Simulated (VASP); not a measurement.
# Ta16Cu in VASP: single point with PBE+D3(BJ)

Aim: the single point of Ta16Cu with PBE+D3(BJ).

Program: VASP 6.6.1. These are calculated values, not measurements. Logs are shortened: lines on timing, memory, paths and dates and some standing lists are left out, and cuts for length are marked.

## Step 1: The cell of the first run

The cell holds a slab with vacuum, 17 atoms: a = 6.570 Å, b = 6.570 Å, c = 21.910 Å, α = 90.00°, β = 90.00°, γ = 90.00°.

## Step 2: Single point, PBE+D3(BJ)

Contents of INCAR:

```
SYSTEM = Ta16Cu
PREC = Accurate ; ENCUT = 520
EDIFF = 1E-6 ; ISMEAR = 0
SIGMA = 0.1 ; LREAL = Auto
LASPH = .TRUE. ; NELM = 60
ALGO = Normal ; ISIF = 2
LWAVE = .FALSE. ; LCHARG = .TRUE.
LDIPOL = .TRUE. ; IDIPOL = 3
DIPOL = 0.5 0.5 0.306 ; GGA = PE
IVDW = 12 ; LELF = .TRUE.
LVHAR = .TRUE. ; LVACPOTAV = .TRUE.
NBANDS = 108
```

Contents of KPOINTS:

```
regular mesh
0
G
  4 4 1
  0 0 0
```

Contents of POSCAR:

```
Ta16Cu
1.0
    6.5699959905      0.0000000000      0.0000000000
    0.0000000000      6.5699959905      0.0000000000
    0.0000000000      0.0000000000     21.9099229040
Ta Cu
16 1
Direct
    0.2500000000      0.2500000000      0.1825656812
    0.2500000000      0.7500000000      0.1825656812
    0.7500000000      0.2500000000      0.1825656812
    0.7500000000      0.7500000000      0.1825656812
    0.0000000000      0.0000000000      0.2575316683
    0.0000000000      0.5000000000      0.2575316683
    0.5000000000      0.0000000000      0.2575316683
    0.5000000000      0.5000000000      0.2575316683
    0.2500000000      0.2500000000      0.3326484497
    0.2500000000      0.7500000000      0.3326484497
    0.7500000000      0.2500000000      0.3326484497
    0.7500000000      0.7500000000      0.3326484497
    0.0000000000      0.0000000000      0.4020973941
    0.0000000000      0.5000000000      0.4020973941
    0.5000000000      0.0000000000      0.4020973941
    0.5000000000      0.5000000000      0.4020973941
    0.0000000000      0.0000000000      0.5025085187
```

Potentials or basis: VASP PAW PBE potentials, release 64 (Ta_pv, Cu).

Command:

```console
> cat potpaw_PBE.64/Ta_pv/POTCAR potpaw_PBE.64/Cu/POTCAR > POTCAR
> mpirun -np 1 vasp_std > vasp.out
```

OUTCAR:

```text
SYSTEM = Ta16Cu
   PREC = Accurate
   ENCUT = 520
   EDIFF = 1E-6
   ISMEAR = 0
   LREAL = Auto
   LASPH = .TRUE.
   NELM = 60
   ISIF = 2
   GGA = PE
   IVDW = 12
 IVDW          = 12

 ion  position               nearest neighbor table
   1  0.250  0.250  0.183-   5 2.84   6 2.84   7 2.84   8 2.84   2 3.28   3 3.28   2 3.28   3 3.28
                             9 3.29
   2  0.250  0.750  0.183-   5 2.84   6 2.84   7 2.84   8 2.84   1 3.28   4 3.28   1 3.28   4 3.28
                            10 3.29
   3  0.750  0.250  0.183-   5 2.84   6 2.84   7 2.84   8 2.84   1 3.28   4 3.28   4 3.28   1 3.28
                            11 3.29
   4  0.750  0.750  0.183-   5 2.84   6 2.84   7 2.84   8 2.84   2 3.28   3 3.28   3 3.28   2 3.28
                            12 3.29
   5  0.000  0.000  0.258-   1 2.84   2 2.84   3 2.84   4 2.84   9 2.85  10 2.85  11 2.85  12 2.85
                            13 3.17   7 3.28   6 3.28   6 3.28   7 3.28
   6  0.000  0.500  0.258-   1 2.84   2 2.84   3 2.84   4 2.84   9 2.85  10 2.85  11 2.85  12 2.85
                            14 3.17   8 3.28   5 3.28   5 3.28   8 3.28
   7  0.500  0.000  0.258-   1 2.84   2 2.84   3 2.84   4 2.84   9 2.85  10 2.85  11 2.85  12 2.85
                            15 3.17   8 3.28   5 3.28   8 3.28   5 3.28
   8  0.500  0.500  0.258-   1 2.84   2 2.84   3 2.84   4 2.84   9 2.85  10 2.85  11 2.85  12 2.85
                            16 3.17   7 3.28   6 3.28   7 3.28   6 3.28
   9  0.250  0.250  0.333-  13 2.78  14 2.78  15 2.78  16 2.78   5 2.85   6 2.85   7 2.85   8 2.85
                            10 3.28  11 3.28  10 3.28  11 3.28   1 3.29
  10  0.250  0.750  0.333-  13 2.78  14 2.78  15 2.78  16 2.78   5 2.85   6 2.85   7 2.85   8 2.85
                             9 3.28  12 3.28   9 3.28  12 3.28   2 3.29
  11  0.750  0.250  0.333-  13 2.78  14 2.78  15 2.78  16 2.78   5 2.85   6 2.85   7 2.85   8 2.85
                             9 3.28  12 3.28  12 3.28   9 3.28   3 3.29
  12  0.750  0.750  0.333-  13 2.78  14 2.78  15 2.78  16 2.78   5 2.85   6 2.85   7 2.85   8 2.85
                            10 3.28  11 3.28  11 3.28  10 3.28   4 3.29
  13  0.000  0.000  0.402-  17 2.20  10 2.78  11 2.78  12 2.78   9 2.78   5 3.17  15 3.28  14 3.28
                            14 3.28  15 3.28
  14  0.000  0.500  0.402-   9 2.78  10 2.78  11 2.78  12 2.78   6 3.17  13 3.28  16 3.28  13 3.28
                            16 3.28
  15  0.500  0.000  0.402-   9 2.78  10 2.78  11 2.78  12 2.78   7 3.17  13 3.28  16 3.28  16 3.28
                            13 3.28
  16  0.500  0.500  0.402-   9 2.78  10 2.78  11 2.78  12 2.78   8 3.17  14 3.28  15 3.28  15 3.28
                            14 3.28
  17  0.000  0.000  0.503-  13 2.20

  LATTYP: Found a simple tetragonal cell.
 ALAT       =     6.5699959905
 C/A-ratio  =     3.3348457040

  Lattice vectors:

 A1 = (   6.5699959905,   0.0000000000,   0.0000000000)
 A2 = (   0.0000000000,   6.5699959905,   0.0000000000)
 A3 = (   0.0000000000,   0.0000000000,  21.9099229040)

Analysis of symmetry for initial positions (statically):
=====================================================================
 Subroutine PRICEL returns:
 Original cell was already a primitive cell.

 Routine SETGRP: Setting up the symmetry group for a
 simple tetragonal supercell.

 Subroutine GETGRP returns: Found  8 space group operations
 (whereof  8 operations were pure point group operations)
 out of a pool of 16 trial point group operations.

The static configuration has the point symmetry C_4v.

Analysis of symmetry for dynamics (positions and initial velocities):
=====================================================================
 Subroutine PRICEL returns:
 Original cell was already a primitive cell.

 Routine SETGRP: Setting up the symmetry group for a
 simple tetragonal supercell.

 Subroutine GETGRP returns: Found  8 space group operations
 (whereof  8 operations were pure point group operations)
 out of a pool of 16 trial point group operations.

The dynamic configuration has the point symmetry C_4v.

 Subroutine INISYM returns: Found  8 space group operations
 (whereof  8 operations are pure point group operations),
 and found     1 'primitive' translations

----------------------------------------------------------------------------------------

                                     Primitive cell

  volume of cell :     945.7385

  direct lattice vectors                    reciprocal lattice vectors
     6.569995990  0.000000000  0.000000000     0.152207094  0.000000000  0.000000000
     0.000000000  6.569995990  0.000000000     0.000000000  0.152207094  0.000000000
     0.000000000  0.000000000 21.909922904     0.000000000  0.000000000  0.045641420

[... 55 lines left out ...]
     0.000000000  0.000000000  0.045641420     0.000000000  0.000000000  1.000000000

  Length of vectors
     0.038051774  0.038051774  0.045641420

  Shift w.r.t. Gamma in fractional coordinates (k-lattice)
     0.000000000  0.000000000  0.000000000

 Subroutine IBZKPT returns following result:
 ===========================================

 Found      6 irreducible k-points:

 Following reciprocal coordinates:
            Coordinates               Weight
  0.000000  0.000000  0.000000      1.000000
  0.250000  0.000000  0.000000      4.000000
  0.500000  0.000000  0.000000      2.000000
  0.250000  0.250000  0.000000      4.000000
  0.500000  0.250000  0.000000      4.000000
  0.500000  0.500000  0.000000      1.000000
   k-points           NKPTS =      6   k-points in BZ     NKDIM =      6   number of bands    NBANDS=    108
   number of dos      NEDOS =    301   number of ions     NIONS =     17
   total plane-waves  NPLWV = 420000
   dimension x,y,z NGX =    50 NGY =   50 NGZ =  168
   dimension x,y,z NGXF=   100 NGYF=  100 NGZF=  336
   ions per type =              16   1
   NGX,Y,Z   is equivalent  to a cutoff of  12.65, 12.65, 12.75 a.u.
   NGXF,Y,Z  is equivalent  to a cutoff of  25.30, 25.30, 25.49 a.u.
 SYSTEM =  Ta16Cu
   PREC   = accura    normal or accurate (medium, high low for compatibility)
   ISTART =      0    job   : 0-new  1-cont  2-samecut
   ICHARG =      2    charge: 1-file 2-atom 10-const
   ISPIN  =      1    spin polarized calculation?
   LNONCOLLINEAR =      F non collinear calculations
   LSORBIT =      F    spin-orbit coupling
   LASPH  =      T    aspherical Exc in radial PAW
   ENCUT  =  520.0 eV  38.22 Ry    6.18 a.u.  12.22 12.22 40.74*2*pi/ulx,y,z
   NELM   =     60;   NELMIN=  2; NELMDL= -5     # of ELM steps
   EDIFF  = 0.1E-05   stopping-criterion for ELM
   LREAL  =      T    real-space projection
   EDIFFG = 0.1E-04   stopping-criterion for IOM
   NSW    =      0    number of steps for IOM
   IBRION =     -1    ionic relax: 0-MD 1-quasi-New 2-CG
   NFREE  =      0    steps in history (QN), initial steepest desc. (CG)
   ISIF   =      2    stress and relaxation
   ISYM   =      2    0-nonsym 1-usesym 2-fastsym
   POTIM  = 0.5000    time-step for ionic-motion
   TEBEG  =    0.0;   TEEND  =   0.0 temperature during run
   PSTRESS=    0.0 pullay stress
   NELECT =     187.0000    total number of electrons
   NUPDOWN=      -1.0000    fix difference up-down
   EMIN   =  10.00;   EMAX   =-10.00  energy-range for DOS
   EFERMI =   0.00;   METHOD = LEGACY
   ISMEAR =     0;   SIGMA  =   0.10  broadening in eV -4-tet -1-fermi 0-gaus
   EFERMI_NEDOS =   21; number of points for ismear=-14 and -15
   IALGO  =     38    algorithm
   IMIX   =      4    mixing-type and parameters
     AMIX     =   0.40;   BMIX     =  1.00
     AMIX_MAG =   1.60;   BMIX_MAG =  1.00
  volume/ion in A,a.u.               =      55.63       375.42
  Fermi-wavevector in a.u.,A,eV,Ry     =   0.953744  1.802314 12.376227  0.909627
  Thomas-Fermi vector in A             =   2.082427
   LORBIT       =      0    0 simple, 1 ext, 2 COOP (PROOUT), +10 PAW based schemes
   GGA     = PE    functional components
   LHFCALC =     F    Hartree Fock is set to
   AEXX    =    0.0000 exact exchange contribution
   IVDW    =    12    specifies the selected vdW correction
   LEPSILON=     F    determine dielectric tensor
   LRPA    =     F    only Hartree local field effects (RPA)
 non-spin polarized calculation
 Gauss-broadening in eV      SIGMA  =   0.10
  energy-cutoff  :      520.00
  volume of cell :      945.74
 maximum number of plane-waves:     25516
 NGX is ok and might be reduce to    50

 dipolmoment           0.000000      0.000000      1.172156 electrons x Angstroem

 number of electron     187.0000002 magnetization

 dipolmoment           0.000000      0.000000     -0.036252 electrons x Angstroem

 Free energy of the ion-electron system (eV)
  ---------------------------------------------------
  ext. energy  EPLUGINS =         0.00000000
  ---------------------------------------------------
  free energy    TOTEN  =      -176.43732693 eV

  energy without entropy =     -176.36099006  energy(sigma->0) =     -176.39915850

 E-fermi :  -0.6748     XC(G=0):  -5.1501

 val. band max:       -0.6880091100   @ k =   0.2500   0.0000   0.0000
 cond. band min:      -0.6163248253   @ k =   0.5000   0.2500   0.0000
 fundamental gap:      0.0716842847
 Fermi energy:        -0.6747617716

 k-point     1 :       0.0000    0.0000    0.0000
  band No.  band energies     occupation
      1     -35.6656      2.00000
      2     -35.6517      2.00000
      3     -35.6410      2.00000
      4     -35.6410      2.00000
      5     -35.6319      2.00000
      6     -35.6319      2.00000
[... 637 lines left out ...]
    104      -0.2055      0.00000
    105      -0.2055      0.00000
 [bands above 105 left out]

------------------------ aborting loop because EDIFF is reached ----------------------------------------

 Edisp (eV)   -6.89635

 E8    (eV) :    -3.7488

  FORCE on cell =-STRESS in cart. coord.  units (eV):
  Direction    XX          YY          ZZ          XY          YZ          ZX
  --------------------------------------------------------------------------------------
  -------------------------------------------------------------------------------------
  Total     -18.89942   -18.89942     4.26908     0.00000     0.00000     0.00000
  in kB     -32.01754   -32.01754     7.23226     0.00000     0.00000     0.00000
  external pressure =      -18.93 kB  Pullay stress =        0.00 kB

 VOLUME and BASIS-vectors are now :
 -----------------------------------------------------------------------------
  energy-cutoff  :      520.00
  volume of cell :      945.74
      direct lattice vectors                 reciprocal lattice vectors
     6.569995990  0.000000000  0.000000000     0.152207094  0.000000000  0.000000000
     0.000000000  6.569995990  0.000000000     0.000000000  0.152207094  0.000000000
     0.000000000  0.000000000 21.909922904     0.000000000  0.000000000  0.045641420

 POSITION                                       TOTAL-FORCE (eV/Angst)
 -----------------------------------------------------------------------------------
      1.64250      1.64250      4.00000         0.008806      0.008806      0.512608
      1.64250      4.92750      4.00000         0.008806     -0.008806      0.512608
      4.92750      1.64250      4.00000        -0.008806      0.008806      0.512608
      4.92750      4.92750      4.00000        -0.008806     -0.008806      0.512608
      0.00000      0.00000      5.64250         0.000000      0.000000     -0.769964
      0.00000      3.28500      5.64250         0.000000      0.000000     -0.493622
[... 9 lines left out ...]
      3.28500      3.28500      8.80992         0.000000     -0.000000     -0.361987
      0.00000      0.00000     11.00992         0.000000      0.000000      2.941658
 -----------------------------------------------------------------------------------
    total drift:                                0.000000      0.000000      0.001010

  FREE ENERGIE OF THE ION-ELECTRON SYSTEM (eV)
  ---------------------------------------------------
  free  energy   TOTEN  =      -183.3336798606 eV

  energy  without entropy=     -183.2573429853  energy(sigma->0) =     -183.29551142

 vacuum level on the upper side and lower side of the slab         3.242         3.394
```

Wall time 20 min (1 thread of Intel Xeon 6975P-C (Granite Rapids), shared host); peak memory 1 GiB.

What came out:

* Free energy: -183.3337 eV
* Largest force: 2.942 eV/Å
* Band gap on the k mesh: zero (an odd number of electrons rules out a gap without spin polarisation)
* Dispersion energy per atom: -0.406 eV

Forces in eV/Å, atoms in the order of the input:
```
Ta   0.009  0.009  0.513
Ta   0.009 -0.009  0.513
Ta  -0.009  0.009  0.513
Ta  -0.009 -0.009  0.513
Ta   0.000  0.000 -0.770
Ta   0.000  0.000 -0.494
Ta   0.000  0.000 -0.494
Ta   0.000  0.000 -0.484
Ta   0.081  0.081 -0.125
Ta   0.081 -0.081 -0.125
Ta  -0.081  0.081 -0.125
Ta  -0.081 -0.081 -0.125
Ta   0.000  0.000 -2.578
Ta   0.000  0.000  0.344
Ta   0.000  0.000  0.344
Ta   0.000  0.000 -0.362
Cu   0.000  0.000  2.942
```

Caveat: spin-orbit coupling is left out, which moves the levels of the heavy elements.

The gap in the log of VASP goes by the Fermi energy; the results here count the filled bands.